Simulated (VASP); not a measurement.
# SiO2 (P3_121) in VASP: single point with PBE

Aim: the single point of SiO2 with PBE.

Everything below comes from runs of VASP 6.6.1. Logs are shortened: lines on timing, memory, paths and dates and some standing lists are left out, and cuts for length are marked.

**1. The cell of the first run**

Symmetry: P3_121, No. 152, trigonal system. Conventional cell: a = 5.022 Å, b = 5.022 Å, c = 5.510 Å, α = 90.00°, β = 90.00°, γ = 120.00°. Within 2.2 Å of Si (site symmetry 2) lie 4 O at 1.63 Å. O (site symmetry 1) has 2 Si at 1.63 Å within 2.2 Å.

**2. Single point, PBE**

INCAR

```
ALGO = Normal
EDIFF = 1E-6
ENCUT = 520
GGA = PE
ISIF = 2
ISMEAR = 0
LASPH = True
LCHARG = False
LREAL = False
LWAVE = False
NBANDS = 34
NELM = 100
PREC = Accurate
SIGMA = 0.02
```

KPOINTS

```
k-points
0
Gamma
  6 6 4
```

POSCAR

```
SiO2
1.0
    5.0216032265      0.0000000000      0.0000000000
   -2.5108016132      4.3488359619      0.0000000000
    0.0000000000      0.0000000000      5.5097041826
Si O
3 6
Direct
    0.4766091231      0.0000000000      0.3333333333
    0.0000000000      0.4766091231      0.6666666667
    0.5233908769      0.5233908769      0.0000000000
    0.4145274489      0.2557006051      0.2053852410
    0.7442993949      0.1588268438      0.5387185743
    0.8411731562      0.5854725511      0.8720519076
    0.2557006051      0.4145274489      0.7946147590
    0.1588268438      0.7442993949      0.4612814257
    0.5854725511      0.8411731562      0.1279480924
```

Potentials or basis: VASP PAW PBE potentials, release 64 (Si, O).

Started as:

```sh
cat potpaw_PBE.64/Si/POTCAR potpaw_PBE.64/O/POTCAR > POTCAR
mpirun -np 1 vasp_std > vasp.out
```

OUTCAR:

```text
EDIFF = 1E-6
   ENCUT = 520
   GGA = PE
   ISIF = 2
   ISMEAR = 0
   LASPH = True
   LREAL = False
   NELM = 100
   PREC = Accurate

 ion  position               nearest neighbor table
   1  0.477  0.000  0.333-   4 1.63   8 1.63   9 1.63   5 1.63   3 3.12   3 3.12   2 3.12   2 3.12

   2  0.000  0.477  0.667-   7 1.63   5 1.63   6 1.63   8 1.63   3 3.12   3 3.12   1 3.12   1 3.12

   3  0.523  0.523  0.000-   9 1.63   6 1.63   4 1.63   7 1.63   1 3.12   2 3.12   1 3.12   2 3.12

   4  0.415  0.256  0.205-   1 1.63   3 1.63
   5  0.744  0.159  0.539-   2 1.63   1 1.63
   6  0.841  0.585  0.872-   3 1.63   2 1.63
   7  0.256  0.415  0.795-   2 1.63   3 1.63
   8  0.159  0.744  0.461-   1 1.63   2 1.63
   9  0.585  0.841  0.128-   3 1.63   1 1.63

  LATTYP: Found a hexagonal cell.
 ALAT       =     5.0216032265
 C/A-ratio  =     1.0972002235

  Lattice vectors:

 A1 = (   5.0216032265,   0.0000000000,   0.0000000000)
 A2 = (  -2.5108016132,   4.3488359619,   0.0000000000)
 A3 = (   0.0000000000,   0.0000000000,   5.5097041826)

Analysis of symmetry for initial positions (statically):
=====================================================================
 Subroutine PRICEL returns:
 Original cell was already a primitive cell.

 Routine SETGRP: Setting up the symmetry group for a
 hexagonal supercell.

 Subroutine GETGRP returns: Found  6 space group operations
 (whereof  2 operations were pure point group operations)
 out of a pool of 24 trial point group operations.

The static configuration has the point symmetry C_2 .
 The point group associated with its full space group is D_3 .

Analysis of symmetry for dynamics (positions and initial velocities):
=====================================================================
 Subroutine PRICEL returns:
 Original cell was already a primitive cell.

 Routine SETGRP: Setting up the symmetry group for a
 hexagonal supercell.

 Subroutine GETGRP returns: Found  6 space group operations
 (whereof  2 operations were pure point group operations)
 out of a pool of 24 trial point group operations.

The dynamic configuration has the point symmetry C_2 .
 The point group associated with its full space group is D_3 .

 Subroutine INISYM returns: Found  6 space group operations
 (whereof  2 operations are pure point group operations),
 and found     1 'primitive' translations

----------------------------------------------------------------------------------------

                                     Primitive cell

  volume of cell :     120.3216

  direct lattice vectors                    reciprocal lattice vectors
     5.021603226  0.000000000  0.000000000     0.199139588  0.114973295  0.000000000
    -2.510801613  4.348835962  0.000000000     0.000000000  0.229946590  0.000000000
     0.000000000  0.000000000  5.509704183     0.000000000  0.000000000  0.181497947

  length of vectors
     5.021603226  5.021603226  5.509704183     0.229946590  0.229946590  0.181497947

  position of ions in fractional coordinates (direct lattice)
     0.476609123  0.000000000  0.333333333
     0.000000000  0.476609123  0.666666667
     0.523390877  0.523390877  0.000000000
     0.414527449  0.255700605  0.205385241
     0.744299395  0.158826844  0.538718574
     0.841173156  0.585472551  0.872051908
     0.255700605  0.414527449  0.794614759
     0.158826844  0.744299395  0.461281426
     0.585472551  0.841173156  0.127948092

  ion indices of the primitive-cell ions
   primitive index   ion index
                 1           1
                 2           2
                 3           3
                 4           4
                 5           5
                 6           6
                 7           7
                 8           8
                 9           9

----------------------------------------------------------------------------------------

 KPOINTS: k-points

Automatic generation of k-mesh.
 Grid dimensions read from file:
 generate k-points for:    6    6    4

 Generating k-lattice:

  Cartesian coordinates                     Fractional coordinates (reciprocal lattice)
     0.033189931  0.019162216  0.000000000     0.166666667  0.000000000  0.000000000
     0.000000000  0.038324432  0.000000000     0.000000000  0.166666667  0.000000000
     0.000000000  0.000000000  0.045374487     0.000000000  0.000000000  0.250000000

  Length of vectors
     0.038324432  0.038324432  0.045374487

  Shift w.r.t. Gamma in fractional coordinates (k-lattice)
     0.000000000  0.000000000  0.000000000

 Subroutine IBZKPT returns following result:
 ===========================================

 Found     24 irreducible k-points:

 Following reciprocal coordinates:
            Coordinates               Weight
  0.000000  0.000000  0.000000      1.000000
  0.166667  0.000000  0.000000      6.000000
  0.333333  0.000000  0.000000      6.000000
  0.500000  0.000000  0.000000      3.000000
  0.166667  0.166667  0.000000      6.000000
  0.333333  0.166667  0.000000     12.000000
[... 16 lines left out ...]
  0.333333  0.166667  0.500000     12.000000
  0.333333  0.333333  0.500000      2.000000
   k-points           NKPTS =     24   k-points in BZ     NKDIM =     24   number of bands    NBANDS=     34
   number of dos      NEDOS =    301   number of ions     NIONS =      9
   total plane-waves  NPLWV =  67200
   dimension x,y,z NGX =    40 NGY =   40 NGZ =   42
   dimension x,y,z NGXF=    80 NGYF=   80 NGZF=   84
   ions per type =               3   6
   NGX,Y,Z   is equivalent  to a cutoff of  13.24, 13.24, 12.67 a.u.
   NGXF,Y,Z  is equivalent  to a cutoff of  26.48, 26.48, 25.35 a.u.
 SYSTEM =  unknown system
   PREC   = accura    normal or accurate (medium, high low for compatibility)
   ISTART =      0    job   : 0-new  1-cont  2-samecut
   ICHARG =      2    charge: 1-file 2-atom 10-const
   ISPIN  =      1    spin polarized calculation?
   LNONCOLLINEAR =      F non collinear calculations
   LSORBIT =      F    spin-orbit coupling
   LASPH  =      T    aspherical Exc in radial PAW
   ENCUT  =  520.0 eV  38.22 Ry    6.18 a.u.   9.34  9.34 10.24*2*pi/ulx,y,z
   NELM   =    100;   NELMIN=  2; NELMDL= -5     # of ELM steps
   EDIFF  = 0.1E-05   stopping-criterion for ELM
   LREAL  =      F    real-space projection
   EDIFFG = 0.1E-04   stopping-criterion for IOM
   NSW    =      0    number of steps for IOM
   IBRION =     -1    ionic relax: 0-MD 1-quasi-New 2-CG
   NFREE  =      0    steps in history (QN), initial steepest desc. (CG)
   ISIF   =      2    stress and relaxation
   ISYM   =      2    0-nonsym 1-usesym 2-fastsym
   POTIM  = 0.5000    time-step for ionic-motion
   TEBEG  =    0.0;   TEEND  =   0.0 temperature during run
   PSTRESS=    0.0 pullay stress
   NELECT =      48.0000    total number of electrons
   NUPDOWN=      -1.0000    fix difference up-down
   EMIN   =  10.00;   EMAX   =-10.00  energy-range for DOS
   EFERMI =   0.00;   METHOD = LEGACY
   ISMEAR =     0;   SIGMA  =   0.02  broadening in eV -4-tet -1-fermi 0-gaus
   EFERMI_NEDOS =   21; number of points for ismear=-14 and -15
   IALGO  =     38    algorithm
   IMIX   =      4    mixing-type and parameters
     AMIX     =   0.40;   BMIX     =  1.00
     AMIX_MAG =   1.60;   BMIX_MAG =  1.00
  volume/ion in A,a.u.               =      13.37        90.22
  Fermi-wavevector in a.u.,A,eV,Ry     =   1.205149  2.277401 19.760879  1.452384
  Thomas-Fermi vector in A             =   2.340853
   LORBIT       =      0    0 simple, 1 ext, 2 COOP (PROOUT), +10 PAW based schemes
   GGA     = PE    functional components
   LHFCALC =     F    Hartree Fock is set to
   AEXX    =    0.0000 exact exchange contribution
   IVDW    =     0    specifies the selected vdW correction
   LEPSILON=     F    determine dielectric tensor
   LRPA    =     F    only Hartree local field effects (RPA)
 non-spin polarized calculation
 Gauss-broadening in eV      SIGMA  =   0.02
  energy-cutoff  :      520.00
  volume of cell :      120.32
 maximum number of plane-waves:      3284
 NGX is ok and might be reduce to    40
   NGX = 19   NGY = 19   NGZ = 21

 number of electron      47.9999994 magnetization

 Free energy of the ion-electron system (eV)
  ---------------------------------------------------
  ext. energy  EPLUGINS =         0.00000000
  ---------------------------------------------------
  free energy    TOTEN  =       -71.14557081 eV

  energy without entropy =      -71.14557081  energy(sigma->0) =      -71.14557081

 E-fermi :   0.7454     XC(G=0):  -8.8960

 val. band max:        0.6300252945   @ k =   0.3333   0.3333   0.0000
 cond. band min:       6.3089269791   @ k =   0.0000   0.0000   0.0000
 fundamental gap:      5.6789016846
 Fermi energy:         0.7453985954

 k-point     1 :       0.0000    0.0000    0.0000
  band No.  band energies     occupation
      1     -18.6125      2.00000
      2     -17.1731      2.00000
      3     -17.1731      2.00000
      4     -16.5765      2.00000
      5     -16.5393      2.00000
      6     -16.5393      2.00000
[... 26 lines left out ...]
     33      13.2361      0.00000
     34      13.2654      0.00000

 k-point     2 :       0.1667    0.0000    0.0000
  band No.  band energies     occupation
      1     -18.5370      2.00000
      2     -17.2657      2.00000
      3     -17.1646      2.00000
      4     -16.5882      2.00000
      5     -16.5521      2.00000
      6     -16.5448      2.00000
[... 26 lines left out ...]
     33      12.8984      0.00000
     34      13.1018      0.00000
[... 775 lines left out ...]
     33      11.7105      0.00000
     34      12.2434      0.00000

 k-point    24 :       0.3333    0.3333    0.5000
  band No.  band energies     occupation
      1     -18.0882      2.00000
      2     -17.4682      2.00000
      3     -17.4682      2.00000
      4     -16.6262      2.00000
      5     -16.5798      2.00000
      6     -16.5798      2.00000
[... 26 lines left out ...]
     33      12.0592      0.00000
     34      12.0936      0.00000

------------------------ aborting loop because EDIFF is reached ----------------------------------------

  FORCE on cell =-STRESS in cart. coord.  units (eV):
  Direction    XX          YY          ZZ          XY          YZ          ZX
  --------------------------------------------------------------------------------------
  -------------------------------------------------------------------------------------
  Total        0.0343634      0.0343634      0.0658167      0.0000000      0.0000000      0.0000000
  in kB        0.4575756      0.4575756      0.8764007      0.0000000      0.0000000      0.0000000
  external PRESSURE =       0.5971839 kB  Pullay stress =       0.0000000 kB

 VOLUME and BASIS-vectors are now :
 -----------------------------------------------------------------------------
  energy-cutoff  :      520.00
  volume of cell :      120.32
      direct lattice vectors                 reciprocal lattice vectors
     5.021603226  0.000000000  0.000000000     0.199139588  0.114973295  0.000000000
    -2.510801613  4.348835962  0.000000000     0.000000000  0.229946590  0.000000000
     0.000000000  0.000000000  5.509704183     0.000000000  0.000000000  0.181497947

 POSITION                                       TOTAL-FORCE (eV/Angst)
 -----------------------------------------------------------------------------------
      2.39334      0.00000      1.83657        -0.015686     -0.000000     -0.000000
     -1.19667      2.07269      3.67314         0.007843     -0.013584     -0.000000
      1.31413      2.27614      0.00000         0.007843      0.013584     -0.000000
      1.43958      1.11200      1.13161         0.010070      0.001962     -0.003868
      3.33879      0.69071      2.96818        -0.006734      0.007740     -0.003868
      2.75403      2.54612      4.80475        -0.003335     -0.009702     -0.003868
      0.24323      1.80271      4.37809        -0.003335      0.009702      0.003868
     -1.07122      3.23684      2.54152         0.010070     -0.001962      0.003868
      0.82799      3.65812      0.70496        -0.006734     -0.007740      0.003868
 -----------------------------------------------------------------------------------
    total drift:                                0.000000     -0.000001      0.000000

  FREE ENERGIE OF THE ION-ELECTRON SYSTEM (eV)
  ---------------------------------------------------
  free  energy   TOTEN  =       -71.1455708071 eV

  energy  without entropy=      -71.1455708071  energy(sigma->0) =      -71.14557081
```

Wall time 2.7 min (1 thread of AMD EPYC 7R43 (Zen 3), shared host); peak memory 0.22 GiB.

What came out:

| Item | Value |
| --- | --- |
| Free energy | -71.1456 eV |
| Pressure | 0.1 GPa |
| Largest force | 0.016 eV/Å |
| Band gap on the k mesh | 5.68 eV (least direct gap 6.01 eV) |

Forces in eV/Å, atoms in the order of the input:
```
Si  -0.016  0.000  0.000
Si   0.008 -0.014  0.000
Si   0.008  0.014  0.000
O    0.010  0.002 -0.004
O   -0.007  0.008 -0.004
O   -0.003 -0.010 -0.004
O   -0.003  0.010  0.004
O    0.010 -0.002  0.004
O   -0.007 -0.008  0.004
```

A k mesh can miss the band edges. Expect the measured gap to be larger: semilocal functionals such as PBE lack the derivative discontinuity.
